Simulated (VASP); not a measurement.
# K in VASP: a series of runs, part 2 of 2

VASP 6.6.1. Earlier steps stand in the parts before.

## 4. Single point, PBEsol

This run uses another cell than the first one, of 80.09 Å³/atom, 0.908 times its volume.

Input file INCAR:

```
SYSTEM = K
ALGO = Normal ; EDIFF = 1E-6
ENCUT = 500 ; GGA = PS
GGA_COMPAT = .FALSE. ; ISIF = 2
ISMEAR = 0 ; LASPH = .TRUE.
LCHARG = .FALSE. ; LREAL = .FALSE.
LWAVE = .FALSE. ; NBANDS = 10
NELM = 120 ; PREC = Accurate
SIGMA = 0.1
```

Input file KPOINTS:

```
k-points
0
G
  4 4 4
  0 0 0
```

Input file POSCAR:

```
K
1.0
    4.3104394900      0.0000000000      0.0000000000
    0.0000000000      4.3104394900      0.0000000000
    0.0000000000      0.0000000000      4.3104394900
K
1
Direct
    0.0000000000      0.0000000000      0.0000000000
```

Potentials or basis: VASP PAW PBE potentials, release 64 (K_sv).

Started as:

```sh
$ cat potpaw_PBE.64/K_sv/POTCAR > POTCAR
$ mpirun -np 1 vasp_std > vasp.out
```

OUTCAR:

```text
SYSTEM = K
   EDIFF = 1E-6
   ENCUT = 500
   GGA = PS
   ISIF = 2
   ISMEAR = 0
   LASPH = .TRUE.
   LREAL = .FALSE.
   NELM = 120
   PREC = Accurate

 ion  position               nearest neighbor table
   1  0.000  0.000  0.000-

  LATTYP: Found a simple cubic cell.
 ALAT       =     4.3104394900

  Lattice vectors:

 A1 = (   4.3104394900,   0.0000000000,   0.0000000000)
 A2 = (   0.0000000000,   4.3104394900,   0.0000000000)
 A3 = (   0.0000000000,   0.0000000000,   4.3104394900)

Analysis of symmetry for initial positions (statically):
=====================================================================
 Subroutine PRICEL returns:
 Original cell was already a primitive cell.

 Routine SETGRP: Setting up the symmetry group for a
 simple cubic supercell.

 Subroutine GETGRP returns: Found 48 space group operations
 (whereof 48 operations were pure point group operations)
 out of a pool of 48 trial point group operations.

The static configuration has the point symmetry O_h .
[... 146 lines left out ...]

 val. band max:       -0.1324529162   @ k =   0.5000   0.0000   0.0000
 cond. band min:       0.1928116821   @ k =   0.5000   0.2500   0.0000
 fundamental gap:      0.3252645983
 Fermi energy:        -0.1019911895

 k-point     1 :       0.0000    0.0000    0.0000
  band No.  band energies     occupation
      1     -32.5200      2.00000
      2     -16.0214      2.00000
      3     -16.0214      2.00000
      4     -16.0214      2.00000
      5      -2.3654      2.00000
      6       2.5699      0.00000
      7       2.5699      0.00000
      8       5.8453      0.00000
      9       5.8453      0.00000
     10       5.8488      0.00000
[... 105 lines left out ...]
 k-point    10 :       0.5000    0.5000    0.5000
  band No.  band energies     occupation
      1     -32.5076      2.00000
      2     -16.0855      2.00000
      3     -16.0855      2.00000
      4     -16.0855      2.00000
      5       1.9811      0.00000
      6       1.9811      0.00000
      7       1.9811      0.00000
      8       3.9374      0.00000
      9       3.9374      0.00000
     10       3.9419      0.00000

------------------------ aborting loop because EDIFF is reached ----------------------------------------

  FORCE on cell =-STRESS in cart. coord.  units (eV):
  Direction    XX          YY          ZZ          XY          YZ          ZX
  --------------------------------------------------------------------------------------
  -------------------------------------------------------------------------------------
  Total       -0.0817793     -0.0817793     -0.0817793     -0.0000000      0.0000000      0.0000000
  in kB       -1.6360232     -1.6360232     -1.6360232     -0.0000000      0.0000000      0.0000000
  external PRESSURE =      -1.6360232 kB  Pullay stress =       0.0000000 kB

 VOLUME and BASIS-vectors are now :
 -----------------------------------------------------------------------------
  energy-cutoff  :      500.00
  volume of cell :       80.09
      direct lattice vectors                 reciprocal lattice vectors
     4.310439490  0.000000000  0.000000000     0.231994905  0.000000000  0.000000000
     0.000000000  4.310439490  0.000000000     0.000000000  0.231994905  0.000000000
     0.000000000  0.000000000  4.310439490     0.000000000  0.000000000  0.231994905

 POSITION                                       TOTAL-FORCE (eV/Angst)
 -----------------------------------------------------------------------------------
      0.00000      0.00000      0.00000         0.000000      0.000000      0.000000
 -----------------------------------------------------------------------------------
    total drift:                               -0.000000     -0.000000      0.000000

  FREE ENERGIE OF THE ION-ELECTRON SYSTEM (eV)
  ---------------------------------------------------
  free  energy   TOTEN  =        -1.0365380130 eV

  energy  without entropy=       -1.0341235827  energy(sigma->0) =       -1.03533080
```

stdout:

```text
POSCAR found type information on POSCAR K
 POSCAR found :  1 types and       1 ions
 scaLAPACK will be used
 -----------------------------------------------------------------------------
|                                                                             |
|                                                                             |
|     You enforced a specific xc type in the INCAR file but a different       |
|     I HOPE YOU KNOW WHAT YOU ARE DOING!                                     |
|                                                                             |
 -----------------------------------------------------------------------------

 LDA part: xc-table for (Slater+PW92), standard interpolation
 POSCAR, INCAR and KPOINTS ok, starting setup
 FFT: planning ... GRIDC
 FFT: planning ... GRID_SOFT
 FFT: planning ... GRID
 WAVECAR not read
 entering main loop
```

Wall time 4 s (1 thread of Intel Xeon Platinum 8559C (Emerald Rapids), shared host); peak memory 0.17 GiB.

What came out:

```yaml
Free_energy: -1.0365 eV
Pressure: -0.2 GPa
```

Caveat: the k points lie up to 0.36 Å⁻¹ apart; the PAW data sets were made with another functional, which shifts forces and pressure a little.

## 5. The runs side by side

| cell | k mesh | cutoff (eV) | gap on the mesh (eV) | pressure (GPa) |
| --- | --- | --- | --- | --- |
| a = 4.452 Å, 1 atom | 10 × 10 × 10 | 520 | none | -0.3 |
| a = 4.166, b = 4.230, c = 4.230 Å, angles 90.7, 90.1, 89.9°, 1 atom | 10 × 10 × 10 | 520 | none | 0.0 |
| a = 4.310 Å, 1 atom | 4 × 4 × 4 | 500 | none | -0.2 |

Alike in all rows: task single point; level PBEsol; potentials or basis VASP PAW PBE potentials, release 64 (K_sv); no spin polarisation; smearing gaussian 0.1 eV.

Caveats: some runs use coarse meshes; the PAW data sets were made with another functional, which shifts forces and pressure a little.

Absolute energies hang on the potentials; compare differences alone.
